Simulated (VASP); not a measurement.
# LiGaO4 (P4/mmm) in VASP: further runs, part 2 of 2

VASP 6.6.1. Earlier steps stand in the parts before.

## Step 4: Relaxation of cell and atoms, PBE

Input file INCAR:

```
PREC = Accurate
ENCUT = 600
EDIFF = 1E-6
ISMEAR = 0
SIGMA = 0.1
LREAL = F
LASPH = T
NELM = 100
ALGO = Normal
ISIF = 3
LWAVE = F
LCHARG = F
GGA = PE
IBRION = 2
NSW = 90
EDIFFG = -0.04
```

Input file KPOINTS:

```
Automatic mesh
0
Gamma
  6 6 4
```

Input file POSCAR:

```
LiGaO4
1.0
    3.3729473800      0.0000000000      0.0000000000
    0.0000000000      3.3729473800      0.0000000000
    0.0000000000      0.0000000000      4.7700679200
Li Ga O
1 1 4
Direct
    0.0000000000      0.0000000000      0.0000000000
    0.5000000000      0.5000000000      0.5000000000
    0.5000000000      0.0000000000      0.2500000000
    0.0000000000      0.5000000000      0.7500000000
    0.5000000000      0.0000000000      0.7500000000
    0.0000000000      0.5000000000      0.2500000000
```

Run with:

```bash
cat potpaw_PBE.64/Li_sv/POTCAR potpaw_PBE.64/Ga_d/POTCAR potpaw_PBE.64/O/POTCAR > POTCAR
mpirun -np 1 vasp_std > vasp.out
```

It took 10 min on 1 thread of Intel Xeon Platinum 8375C at 2.90GHz (Ice Lake), shared host; peak memory 0.21 GiB.

It converged, with:

```yaml
Free_energy: -27.8952 eV
Relaxed_volume: 9.45 Å³/atom
Relaxed_cell: a = 3.163 Å, b = 3.163 Å, c = 5.670 Å, α = 90.00°, β = 90.00°, γ = 90.00°
Space_group_after_relaxing_to_0.1_Å: P4/mmm (No. 123)
Energy_gained_by_relaxing: 99.3 meV/atom
Ionic_steps: 24
Pressure_after_relaxing: 0.0 GPa
Band_gap_on_the_k_mesh: zero (bands 20 and 21 overlap by 2.81 eV)
```

Forces on the atoms (eV/Å):
```
Li   0.000  0.000  0.000
Ga   0.000  0.000  0.000
O    0.000  0.000  0.002
O    0.000  0.000 -0.002
O    0.000  0.000 -0.002
O    0.000  0.000  0.002
```

Stress tensor (GPa, compression positive):
```
 0.21  0.00  0.00
 0.00  0.21  0.00
 0.00  0.00 -0.42
```

The path:
```csv
step,energy change (eV),largest force (eV/Å),pressure (GPa),volume (Å³)
1,0.0000,0.1727,4.37,54.27
2,-0.0309,0.2298,-0.32,56.23
3,-0.0311,0.2348,-0.73,56.39
4,-0.0411,0.1046,-0.31,56.52
5,-0.0449,0.0234,0.13,56.65
6,-0.0449,0.0380,0.14,56.66
7,-0.0511,0.0721,0.06,56.79
8,-0.0919,0.1725,-0.46,57.15
9,-0.2307,0.3156,-1.33,57.80
10,-0.5078,0.3781,-2.51,58.82
11,0.1395,0.1794,-1.82,59.75
12,-0.5259,0.4548,-2.18,59.03
13,-0.5302,0.4423,-2.26,59.13
14,-0.5314,0.4269,-2.28,59.15
15,-0.5318,0.4084,-2.33,59.16
16,-0.5338,0.4055,-2.27,59.12
17,-0.5396,0.3924,-2.10,58.97
18,-0.5502,0.3666,-1.72,58.67
19,-0.5679,0.3135,-0.95,58.09
20,-0.5885,0.2058,0.71,56.93
21,-0.5663,0.0284,4.56,54.65
22,-0.5908,0.1574,1.69,56.36
23,-0.5951,0.0512,0.51,56.60
24,-0.5957,0.0023,0.00,56.72
```

Final structure:
```
CELL_PARAMETERS angstrom
3.16307 0.00000 0.00000
0.00000 3.16307 0.00000
0.00000 0.00000 5.66967
ATOMIC_POSITIONS crystal
Li 0.00000 0.00000 0.00000
Ga 0.50000 0.50000 0.50000
O 0.50000 0.00000 0.26312
O 0.00000 0.50000 0.73688
O 0.50000 0.00000 0.73688
O 0.00000 0.50000 0.26312
```

Levels at points of the mesh, in eV from the Fermi level:
```
           k point  band 18  band 19  band 20  band 21  band 22  band 23
(0.00, 0.00, 0.00)    -0.05     0.48     0.48     0.81     0.81     4.31
(0.50, 0.00, 0.00)    -1.83    -1.66    -1.49    -1.21    -0.92     6.25
(0.50, 0.50, 0.00)    -0.82     1.14     1.15     1.44     1.56     4.83
(0.00, 0.00, 0.50)    -0.61     0.54     0.54     0.75     0.75     5.43
(0.50, 0.00, 0.50)    -2.00    -1.74    -1.68    -1.64    -1.55     6.54
(0.50, 0.50, 0.50)    -1.79     1.11     1.17     1.48     1.53     5.37
```

Caveat: the cutoff is under 1.25 times the usual one of these potentials, so pressure, stress and relaxed cells hold a basis-set (Pulay) error; a cell axis changed by over 15 % at a fixed basis, so the end point is rough.

## Step 5: Relaxation of cell and atoms, PBE

This run uses another cell than the first one, of 9.49 Å³/atom.

Input file INCAR:

```
SYSTEM = LiGaO4
PREC = Accurate
ENCUT = 600
EDIFF = 1E-6
ISMEAR = 0
SIGMA = 0.1
LREAL = .False.
LASPH = .True.
NELM = 100
ALGO = Normal
ISIF = 3
LWAVE = .False.
LCHARG = .False.
GGA = PE
IBRION = 2
NSW = 100
EDIFFG = -0.01
```

Input file KPOINTS:

```
Automatic mesh
0
Gamma
  12 12 8
  0 0 0
```

Input file POSCAR:

```
LiGaO4
1.0
    3.1633431575      0.0000000000      0.0000000000
    0.0000000000      3.1633431575      0.0000000000
    0.0000000000      0.0000000000      5.6912918301
Li Ga O
1 1 4
Direct
    0.0000000000      0.0000000000      0.0000000000
    0.5000000000      0.5000000000      0.5000000000
    0.5000000000      0.0000000000      0.2643550239
    0.0000000000      0.5000000000      0.7356449761
    0.5000000000      0.0000000000      0.7356449761
    0.0000000000      0.5000000000      0.2643550239
```

Run with:

```bash
cat potpaw_PBE.64/Li_sv/POTCAR potpaw_PBE.64/Ga_d/POTCAR potpaw_PBE.64/O/POTCAR > POTCAR
mpirun -np 1 vasp_std > vasp.out
```

It took 9.5 min on 1 thread of Intel Xeon Platinum 8259CL at 2.50GHz (Skylake/Cascade Lake), shared host; peak memory 0.36 GiB.

Results (log left out):

- Free energy: -27.9176 eV
- Relaxed volume: 9.48 Å³/atom
- Relaxed cell: a = 3.162 Å, b = 3.162 Å, c = 5.691 Å, α = 90.00°, β = 90.00°, γ = 90.00°
- Space group after relaxing (to 0.1 Å): P4/mmm (No. 123)
- Energy gained by relaxing: 0.1 meV/atom
- Ionic steps: 6
- Pressure after relaxing: 0.1 GPa
- Band gap on the k mesh: zero (bands 20 and 21 overlap by 2.82 eV)

Stress tensor (GPa, compression positive):
```
 0.14  0.00  0.00
 0.00  0.14  0.00
 0.00  0.00 -0.07
```

The path:
```csv
step,energy change (eV),largest force (eV/Å),pressure (GPa),volume (Å³)
1,0.0000,0.0597,0.25,56.95
2,-0.0004,0.0053,-0.23,57.07
3,-0.0004,0.0120,-0.11,57.06
4,-0.0004,0.0109,-0.16,57.06
5,-0.0005,0.0069,-0.09,57.00
6,-0.0005,0.0007,0.07,56.89
```

Final structure:
```yaml
crystal:
  lattice:
    - [3.16165, 0.00000, 0.00000]
    - [0.00000, 3.16165, 0.00000]
    - [0.00000, 0.00000, 5.69142]
  atoms:
    - { symbol: Li, position: [0.00000, 0.00000, 0.00000] }
    - { symbol: Ga, position: [0.50000, 0.50000, 0.50000] }
    - { symbol: O, position: [0.50000, 0.00000, 0.26349] }
    - { symbol: O, position: [0.00000, 0.50000, 0.73651] }
    - { symbol: O, position: [0.50000, 0.00000, 0.73651] }
    - { symbol: O, position: [0.00000, 0.50000, 0.26349] }
```

Levels at points of the mesh, in eV from the Fermi level:
```csv
k point,band 18,band 19,band 20,band 21,band 22,band 23
"(0.00, 0.00, 0.00)",-0.09,0.48,0.48,0.80,0.80,4.25
"(0.50, 0.00, 0.00)",-1.84,-1.67,-1.50,-1.25,-0.96,6.20
"(0.50, 0.50, 0.00)",-0.85,1.13,1.14,1.44,1.56,4.79
"(0.00, 0.00, 0.50)",-0.62,0.53,0.53,0.75,0.75,5.37
"(0.50, 0.00, 0.50)",-2.02,-1.75,-1.70,-1.65,-1.57,6.48
"(0.50, 0.50, 0.50)",-1.80,1.11,1.17,1.47,1.52,5.32
```

Caveat: the cutoff is under 1.25 times the usual one of these potentials, so pressure, stress and relaxed cells hold a basis-set (Pulay) error.

## Step 6: The runs side by side

| task | cell | k mesh | cutoff (eV) | gap on the mesh (eV) | pressure (GPa) | relaxed volume (Å³/atom) | largest force (eV/Å) |
| --- | --- | --- | --- | --- | --- | --- | --- |
| single point | a = 3.373, b = 3.373, c = 4.770 Å, 6 atoms, atomic positions A | 6 × 6 × 4 | 520 | none | - | - | 0.17 |
| single point | a = 3.163, b = 3.163, c = 5.691 Å, 6 atoms, atomic positions B | 6 × 6 × 4 | 520 | none | - | - | 0.05 |
| relaxation of cell and atoms | relaxed from a = 3.373, b = 3.373, c = 4.770 Å, 6 atoms, atomic positions A | 6 × 6 × 4 | 600 | none | 0.0 | 9.45 | - |
| relaxation of cell and atoms | relaxed from a = 3.163, b = 3.163, c = 5.691 Å, 6 atoms, atomic positions B | 12 × 12 × 8 | 600 | none | 0.1 | 9.48 | - |

Alike in all rows: level PBE; potentials or basis VASP PAW PBE potentials, release 64 (Li_sv, Ga_d, O); no spin polarisation; smearing gaussian 0.1 eV.

Caveats: the cutoff is under 1.25 times the usual one of these potentials, so pressure, stress and relaxed cells hold a basis-set (Pulay) error; a cell axis changed by over 15 % at a fixed basis, so the end point is rough (at least some runs).

Absolute energies hang on the potentials; compare differences alone.
